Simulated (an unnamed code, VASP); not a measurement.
# Pd: VASP beside the unnamed code

INCAR

```
SYSTEM = Pd
ALGO = Normal ; EDIFF = 1E-6
ENCUT = 520 ; GGA = CA
ISIF = 2 ; ISMEAR = -1
LASPH = .TRUE. ; LCHARG = .FALSE.
LREAL = .FALSE. ; LWAVE = .FALSE.
NBANDS = 11 ; NELM = 80
PREC = Accurate ; SIGMA = 0.1
```

KPOINTS

```
k-points
0
G
  14 14 14
  0 0 0
```

Contents of POSCAR:

```
Pd
1.0
    2.4698397487      0.0000000000      0.0000000000
    0.0000000000      2.4698397487      0.0000000000
    0.0000000000      0.0000000000      2.4698397487
Pd
1
Direct
    0.0000000000      0.0000000000      0.0000000000
```

Input for the unnamed code:

```yaml
crystal:
  lattice:
    - [2.4698397487, 0.0, 0.0]
    - [0.0, 2.4698397487, 0.0]
    - [0.0, 0.0, 2.4698397487]
  atoms:
    - { symbol: Pd, position: [0.0, 0.0, 0.0] }
hamiltonian:
  xc: lda
  pseudopotentials:
    kind: paw
    paw:
      Pd: "pseudopotentials/Pd.paw"
basis:
  ecutwfc: 420
  fft_grid_basis: typed
kpoints:
  mp_grid: { grid: [14, 14, 14], shift: [0, 0, 0] }
magnetization:
  spin_polarized: false
scf:
  occupations: { method: fermi_dirac, width: 0.1 }
  lower_state_search: "off"
output:
  stress: true
```

Alike in both runs: task single point; functional LDA; k mesh 14 × 14 × 14; occupations fermi-dirac, width 0.1 eV; no spin polarisation.

|  | VASP | unnamed code |
| --- | --- | --- |
| version | VASP 6.6.1 | unnamed code |
| potentials or method | VASP PAW LDA potentials, release 64 (Pd), cutoff 520 eV | plane waves (420 eV) with PAW, scalar-relativistic |
| valence electrons in the cell | 10 | 18 |

The unnamed code gave:

* pressure (GPa): 17.4

Estimate VASP's values.

pressure (GPa): 17.3.

LDA's correlation is that of Perdew and Zunger in VASP and of Perdew and Wang (1992) in the unnamed code. VASP's potentials hold 10 valence electrons a cell and the unnamed code's 18, so a difference there can come from the potentials and not from the codes.
